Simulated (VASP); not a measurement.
# Al72AgO108 (a cell with a defect) in VASP: a series of runs

Al72AgO108 (a cell with a defect) is run at these levels: PBE; tasks: single point.

Everything below comes from runs of VASP 6.6.1. Logs are shortened: lines on timing, memory, paths and dates and some standing lists are left out, and cuts for length are marked.

**1. The cell of the first run**

The cell holds a defect, 181 atoms: a = 14.424 Å, b = 14.424 Å, c = 10.361 Å, α = 62.35°, β = 62.35°, γ = 60.00°.

**2. Single point, PBE**

INCAR reads:

```
  PREC = Accurate
  ENCUT = 520
  EDIFF = 1E-7
  ISMEAR = -1
  SIGMA = 0.01
  LREAL = Auto
  LASPH = True
  NELM = 60
  ALGO = Normal
  ISIF = 2
  LWAVE = False
  LCHARG = False
  GGA = PE
  NBANDS = 534
  NELECT = 874.0
  LUSENCCL = False
```

KPOINTS reads:

```
Automatic mesh
0
Gamma
  1 1 1
```

POSCAR reads:

```
Al72AgO108
1.0
   -7.2118252900     12.4912478100      0.0000000000
  -14.4236505700      0.0000000000      0.0000000000
   -4.8078835200      2.7758328500      8.7484141900
Al O Ag
72 108 1
Direct
    0.1212208126      0.1145220898      0.4705779711
    0.0513229533      0.0474309501      0.2767613590
    0.2809020252      0.2845424557      0.2252052723
    0.2164598183      0.2154455040      0.0287793873
    0.1197664636      0.1159926493      0.9714149119
    0.0521484152      0.0456455634      0.7779500207
[... 173 lines left out ...]
    0.9162328834      0.8140002785      0.8757645481
    0.5662155441      0.4161475233     -0.2008549163
```

Potentials or basis: VASP PAW PBE potentials, release 64 (Al, O, Ag).

On the command line:

```bash
> cat potpaw_PBE.64/Al/POTCAR potpaw_PBE.64/O/POTCAR potpaw_PBE.64/Ag/POTCAR > POTCAR
> mpirun -np 1 vasp_gam > vasp.out
```

OUTCAR:

```text
PREC = Accurate
   ENCUT = 520
   EDIFF = 1E-7
   ISMEAR = -1
   LREAL = Auto
   LASPH = True
   NELM = 60
   ISIF = 2
   GGA = PE
   NELECT = 874.0

 ion  position               nearest neighbor table
   1  0.121  0.115  0.471-  78 1.85  74 1.86  77 1.88  79 1.98 105 1.99 154 1.99   6 2.69  56 2.76
                            24 2.80   8 2.83  26 3.20   2 3.26  10 3.27
   2  0.051  0.047  0.277- 150 1.85 101 1.87  74 1.87  99 1.96 148 1.99  73 2.00   5 2.67  19 2.79
                            67 2.82  51 2.83  49 3.23  17 3.23   1 3.26
   3  0.281  0.285  0.225-  75 1.86 109 1.88  88 1.89  86 1.98  78 1.98 113 2.01   8 2.65  10 2.78
                            26 2.84  34 2.87  28 3.16   4 3.25  12 3.30
   4  0.216  0.215  0.029-  73 1.86  76 1.87  75 1.88 119 1.97  92 1.99  84 2.00   7 2.67  29 2.81
                             5 2.81  13 2.83  51 3.22  19 3.25   3 3.25
   5  0.120  0.116  0.971-  84 1.86  83 1.87  80 1.87  73 1.97  99 1.98 148 2.00   2 2.67  20 2.80
                             4 2.81  52 2.82  30 3.23   6 3.27  14 3.28
   6  0.052  0.046  0.778- 107 1.86  80 1.87 156 1.87 105 1.98 154 1.99  79 2.00   1 2.69  55 2.78
                            23 2.79  71 2.82  21 3.20  53 3.23   5 3.27
   7  0.284  0.283  0.723-  81 1.87 115 1.88  94 1.89  84 1.97 119 1.97  92 1.99   4 2.67  30 2.80
                            38 2.80  14 2.81   8 3.23  16 3.25  32 3.26
   8  0.219  0.214  0.528-  79 1.85  82 1.86  81 1.88 113 1.95  78 1.99  86 2.00   3 2.65  25 2.80
                             1 2.83   9 2.84  55 3.09   7 3.23  23 3.24
   9  0.116  0.451  0.475-  90 1.86  89 1.88  86 1.88 166 1.95  81 1.99  91 2.01  14 2.67  64 2.80
[... 47 lines left out ...]
  33  0.450  0.451  0.475- 122 1.87 125 1.87 126 1.87  94 1.99 127 2.00 117 2.00  38 2.71  40 2.79
                            16 2.83  32 2.85  34 3.18  42 3.26  58 3.28
  34  0.376  0.382  0.297-  90 1.84 122 1.84 113 1.84 121 2.03  88 2.04 111 2.07  37 2.53  11 2.87
                            27 2.87   3 2.87   9 3.17  33 3.18  25 3.22
  35  0.618  0.619  0.219- 123 1.85 136 1.86 157 1.87 161 1.98 126 1.99 134 2.02  40 2.61  66 2.82
                            42 2.84  58 2.84  36 3.14  44 3.23  60 3.24
  36  0.544  0.554  0.040- 132 1.77 123 1.81 124 1.89 121 1.92 167 2.06 140 2.10  39 2.71  45 2.82
                            37 2.85  61 2.86  35 3.14  11 3.27  27 3.27
  37  0.423  0.462  0.010- 121 1.83  88 1.84 131 1.84 111 2.00 132 2.08 128 2.09 181 2.29  34 2.53
                            12 2.66  36 2.85  28 3.01  11 3.25  46 3.25
  38  0.377  0.382  0.785- 128 1.82 119 1.86  96 1.88  94 1.96 127 2.02 117 2.06  33 2.71   7 2.80
                            15 2.83  31 3.07 181 3.08  13 3.20  29 3.23
  39  0.615  0.619  0.730- 142 1.87 132 1.89 129 1.90 163 1.96 167 1.97 140 2.02  36 2.71  70 2.79
                            46 2.81 181 3.04  62 3.11  48 3.25  64 3.29
  40  0.550  0.553  0.517- 127 1.90 129 1.91 134 1.91 130 1.96 161 1.96 126 1.97  35 2.61 181 2.70
                            33 2.79  41 2.80  57 2.85  15 3.31
  41  0.450  0.784  0.474- 137 1.87 138 1.87 134 1.87 139 1.97 106 1.99 129 2.02  46 2.69  40 2.80
                            48 2.80  24 2.81  26 3.24  42 3.25  66 3.25
  42  0.381  0.717  0.281- 102 1.86 125 1.87 134 1.88 123 1.97 100 1.98 133 2.01  45 2.70  11 2.80
                            19 2.81  35 2.84  17 3.24  41 3.25  33 3.26
  43  0.617  0.952  0.221- 135 1.87 169 1.87 112 1.90 110 1.98 173 1.98 138 2.00  48 2.68  66 2.80
                            50 2.81  26 2.82  28 3.21  44 3.25  68 3.26
  44  0.549  0.883  0.028- 136 1.86 135 1.87 133 1.88 144 1.97 179 1.98 116 1.99  47 2.68  45 2.79
                            29 2.80  69 2.82  35 3.23  43 3.25  19 3.26
  45  0.448  0.790  0.972- 140 1.81 143 1.85 144 1.88 133 1.96 123 2.02 100 2.02  42 2.70  44 2.79
                            20 2.80  36 2.82  30 3.20  46 3.25  70 3.28
  46  0.381  0.718  0.782- 140 1.85 108 1.86 131 1.89 139 1.99 106 2.00 129 2.04  41 2.69  23 2.79
                            39 2.81  15 2.84  37 3.25  21 3.25  45 3.25
  47  0.617  0.951  0.721- 141 1.87 175 1.87 118 1.88 144 1.97 116 1.99 179 2.00  44 2.68  54 2.80
                            70 2.80  30 2.82  32 3.24  48 3.25  72 3.26
  48  0.549  0.882  0.528- 139 1.87 142 1.87 141 1.87 138 1.98 110 1.99 173 2.00  43 2.68  25 2.80
                            41 2.80  65 2.81  23 3.25  39 3.25  47 3.25
  49  0.788  0.115  0.467- 146 1.84 150 1.87 149 1.89 151 1.91 177 2.02 118 2.02  54 2.72  72 2.81
[... 11 lines left out ...]
  55  0.968  0.277  0.718-  79 1.80 166 1.86  83 1.91 153 1.93 156 2.00 164 2.09  62 2.56  52 2.71
                            14 2.76   6 2.78   8 3.09  64 3.33  56 3.36
  56  0.892  0.212  0.518- 154 1.86 151 1.88 153 1.89  77 1.93 150 1.96 158 2.01  51 2.65   1 2.76
                            49 2.85  57 2.88  31 3.15  71 3.25  62 3.33  55 3.36
  57  0.788  0.453  0.455- 162 1.83 158 1.85 161 1.86 130 1.89 163 2.09 153 2.12  62 2.68  40 2.85
                            64 2.87  56 2.88  10 3.17  58 3.18  66 3.23
  58  0.716  0.382  0.276- 149 1.87 158 1.89 126 1.90 124 1.97 157 1.99 147 1.99  61 2.66  27 2.81
                            51 2.84  35 2.84  57 3.18  49 3.27  33 3.28
  59  0.948  0.619  0.223-  85 1.86 172 1.87 159 1.87 162 1.97 170 1.98  89 2.00  64 2.68  66 2.81
                            18 2.82  10 2.85  12 3.16  68 3.23  60 3.25
  60  0.883  0.550  0.028- 159 1.87 157 1.88 160 1.88  95 1.97 168 1.98 176 1.99  63 2.67  13 2.80
                            61 2.81  69 2.81  35 3.24  59 3.25  51 3.25
  61  0.783  0.453  0.972- 167 1.87 168 1.87 164 1.87 157 1.98 147 1.99 124 2.00  58 2.66  60 2.81
                            52 2.86  36 2.86  62 3.24  70 3.25  14 3.26
[... 192 lines left out ...]
     0.121220813  0.114522090  0.470577971
     0.051322953  0.047430950  0.276761359
     0.280902025  0.284542456  0.225205272
     0.216459818  0.215445504  0.028779387
     0.119766464  0.115992649  0.971414912
     0.052148415  0.045645563  0.777950021
[... 87 lines left out ...]
     0.314849934  0.415839447  0.629172771
     0.017159377  0.583793216  0.876289786
   k-points           NKPTS =      1   k-points in BZ     NKDIM =      1   number of bands    NBANDS=    534
   number of dos      NEDOS =    301   number of ions     NIONS =    181
   total plane-waves  NPLWV = 933120
   dimension x,y,z NGX =   108 NGY =  108 NGZ =   80
   dimension x,y,z NGXF=   216 NGYF=  216 NGZF=  160
   ions per type =              72 108   1
   NGX,Y,Z   is equivalent  to a cutoff of  12.45, 12.45, 12.84 a.u.
   NGXF,Y,Z  is equivalent  to a cutoff of  24.90, 24.90, 25.67 a.u.
 SYSTEM =  unknown system
   PREC   = accura    normal or accurate (medium, high low for compatibility)
   ISTART =      0    job   : 0-new  1-cont  2-samecut
   ICHARG =      2    charge: 1-file 2-atom 10-const
   ISPIN  =      1    spin polarized calculation?
   LNONCOLLINEAR =      F non collinear calculations
   LSORBIT =      F    spin-orbit coupling
   LASPH  =      T    aspherical Exc in radial PAW
   ENCUT  =  520.0 eV  38.22 Ry    6.18 a.u.  26.82 26.82 19.27*2*pi/ulx,y,z
   NELM   =     60;   NELMIN=  2; NELMDL= -5     # of ELM steps
   EDIFF  = 0.1E-06   stopping-criterion for ELM
   LREAL  =      T    real-space projection
   EDIFFG = 0.1E-05   stopping-criterion for IOM
   NSW    =      0    number of steps for IOM
   IBRION =     -1    ionic relax: 0-MD 1-quasi-New 2-CG
   NFREE  =      0    steps in history (QN), initial steepest desc. (CG)
   ISIF   =      2    stress and relaxation
   ISYM   =      2    0-nonsym 1-usesym 2-fastsym
   POTIM  = 0.5000    time-step for ionic-motion
   TEBEG  =    0.0;   TEEND  =   0.0 temperature during run
   PSTRESS=    0.0 pullay stress
   NELECT =     874.0000    total number of electrons
   NUPDOWN=      -1.0000    fix difference up-down
   EMIN   =  10.00;   EMAX   =-10.00  energy-range for DOS
   EFERMI =   0.00;   METHOD = LEGACY
   ISMEAR =    -1;   SIGMA  =   0.01  broadening in eV -4-tet -1-fermi 0-gaus
   EFERMI_NEDOS =   21; number of points for ismear=-14 and -15
   IALGO  =     38    algorithm
   IMIX   =      4    mixing-type and parameters
     AMIX     =   0.40;   BMIX     =  1.00
     AMIX_MAG =   1.60;   BMIX_MAG =  1.00
  volume/ion in A,a.u.               =       8.71        58.77
  Fermi-wavevector in a.u.,A,eV,Ry     =   1.344957  2.541601 24.611720  1.808910
  Thomas-Fermi vector in A             =   2.472909
   LORBIT       =      0    0 simple, 1 ext, 2 COOP (PROOUT), +10 PAW based schemes
   GGA     = PE    functional components
   LHFCALC =     F    Hartree Fock is set to
   AEXX    =    0.0000 exact exchange contribution
   IVDW    =     0    specifies the selected vdW correction
   LEPSILON=     F    determine dielectric tensor
   LRPA    =     F    only Hartree local field effects (RPA)
 non-spin polarized calculation
  energy-cutoff  :      520.00
  volume of cell :     1576.20
 maximum number of plane-waves:     21216
 NGX is ok and might be reduce to   108

 number of electron     874.0000039 magnetization

 Free energy of the ion-electron system (eV)
  ---------------------------------------------------
  ext. energy  EPLUGINS =         0.00000000
  ---------------------------------------------------
  free energy    TOTEN  =     -1347.43507546 eV

  energy without entropy =    -1347.43507546  energy(sigma->0) =    -1347.43507546

 E-fermi :   6.8286     XC(G=0): -11.5931

 val. band max:        6.5012467622   @ k =   0.0000   0.0000   0.0000
 cond. band min:      10.9007553472   @ k =   0.0000   0.0000   0.0000
 fundamental gap:      4.3995085851
 Fermi energy:         6.8285824624

 k-point     1 :       0.0000    0.0000    0.0000
  band No.  band energies     occupation
      1     -13.1366      2.00000
      2     -12.6755      2.00000
      3     -12.6121      2.00000
      4     -12.6088      2.00000
      5     -12.5810      2.00000
      6     -12.4858      2.00000
[... 441 lines left out ...]
    448      14.2569      0.00000
    449      14.3338      0.00000
 [bands above 449 left out]

------------------------ aborting loop because EDIFF is reached ----------------------------------------

  FORCE on cell =-STRESS in cart. coord.  units (eV):
  Direction    XX          YY          ZZ          XY          YZ          ZX
  --------------------------------------------------------------------------------------
  -------------------------------------------------------------------------------------
  Total       20.1672382     24.7673261     22.8208836      3.4284692    -11.5065192     -7.9558466
  in kB       20.4996599     25.1755722     23.1970461      3.4849816    -11.6961841     -8.0869848
  external PRESSURE =      22.9574261 kB  Pullay stress =       0.0000000 kB

 VOLUME and BASIS-vectors are now :
 -----------------------------------------------------------------------------
  energy-cutoff  :      520.00
  volume of cell :     1576.20
      direct lattice vectors                 reciprocal lattice vectors
    -7.211825290 12.491247810  0.000000000     0.000000000  0.080056053 -0.025401429
   -14.423650570  0.000000000  0.000000000    -0.069330576 -0.040028027 -0.025401429
    -4.807883520  2.775832850  8.748414190     0.000000000  0.000000000  0.114306431

 POSITION                                       TOTAL-FORCE (eV/Angst)
 -----------------------------------------------------------------------------------
     -4.78853      2.82045      4.11681        -0.005829      0.006847     -0.004872
     -2.38490      1.40933      2.42122        -0.001963     -0.001325      0.010646
     -7.21272      4.13395      1.97019         0.013616      0.044962     -0.021243
     -4.80695      2.78374      0.25177        -0.000554      0.005886      0.011266
     -7.20722      4.19252      8.49834         0.001952     -0.013848     -0.008815
     -4.77475      2.81086      6.80583        -0.009832     -0.017444      0.004541
[... 173 lines left out ...]
    -22.55914     13.87587      7.66155        -0.014550      0.002981      0.001238
    -13.92801      9.29103      6.99125        -0.221282     -1.120308     -1.055763
 -----------------------------------------------------------------------------------
    total drift:                               -0.000207     -0.021544      0.010253

  FREE ENERGIE OF THE ION-ELECTRON SYSTEM (eV)
  ---------------------------------------------------
  free  energy   TOTEN  =     -1347.4350754582 eV

  energy  without entropy=    -1347.4350754582  energy(sigma->0) =    -1347.43507546
```

It took 5.1 min on 1 × NVIDIA H100 80GB with 1 thread of AMD EPYC 7R13 (Zen 3), shared host; peak memory 2.2 GiB.

Results:

```
Free energy   : -1347.4351 eV
Largest force : 1.555 eV/Å
```

Levels at points of the mesh, in eV from the Fermi level:
```csv
k point,band 434,band 435,band 436,band 437,band 438,band 439,band 440,band 441
"(0.00, 0.00, 0.00)",-0.74,-0.53,-0.39,-0.33,4.07,5.36,6.18,6.40
```

Caveat: the k points lie up to 0.72 Å⁻¹ apart; the cell carries a net charge on a neutralising background, which shifts energy and pressure; the cell is charged against a uniform background, so pressure and absolute levels hang on convention.

[end of part 1 of 2]
